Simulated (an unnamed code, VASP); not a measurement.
## TaN: VASP beside the unnamed code

```xyz
2
Lattice="2.9380 -0.0147 -0.0147 -1.4817 2.5517 -0.0054 -0.0144 -0.0144 2.8830" Properties=species:S:1:pos:R:3 pbc="T T T"
Ta   -0.0157    1.6890    1.4330
N     0.0000    0.0000    0.0000
```

Change from the starting cell: equal xy, yz and zx shear strains of -1 %, PAW files.

Alike in both runs: task electric field gradients; functional PBE; k mesh 12 × 12 × 10; occupations fermi-dirac, width 0.02 eV; no spin polarisation.

|  | VASP | unnamed code |
| --- | --- | --- |
| version | VASP 6.6.1 | unnamed code |
| potentials or method | VASP PAW PBE potentials, release 64 (Ta_sv_GW, N) | PAW with the unnamed code's default frozen-core files, scalar-relativistic |
| plane-wave cutoff (eV) | 520 | 420 |
| valence electrons in the cell | 18 | 18 |

```tsv
	VASP	unnamed code	unnamed code less VASP
rms of the force components (eV/Å)	0.014	0.014	-0.0005
size of Vzz on the site where it differs most (V/Å²)	49.4	64.4	+15.01
```

Atom by atom the forces differ by 0.001 eV/Å (rms over components).

Spin-orbit coupling is off throughout.

Run times:

- unnamed code: 9.7 s of wall time on 1 thread of an Intel Xeon 6975P-C (Granite Rapids), started by `dft run input.yaml --threads 1 --pin off --max-ram 3072MiB --backend cpu --events-out ev --progress --plain --runs-dir out`.

Each run was timed once on a host shared with other jobs, which can slow it. A run may also have computed things that aren't shown. The unnamed code was a development build.
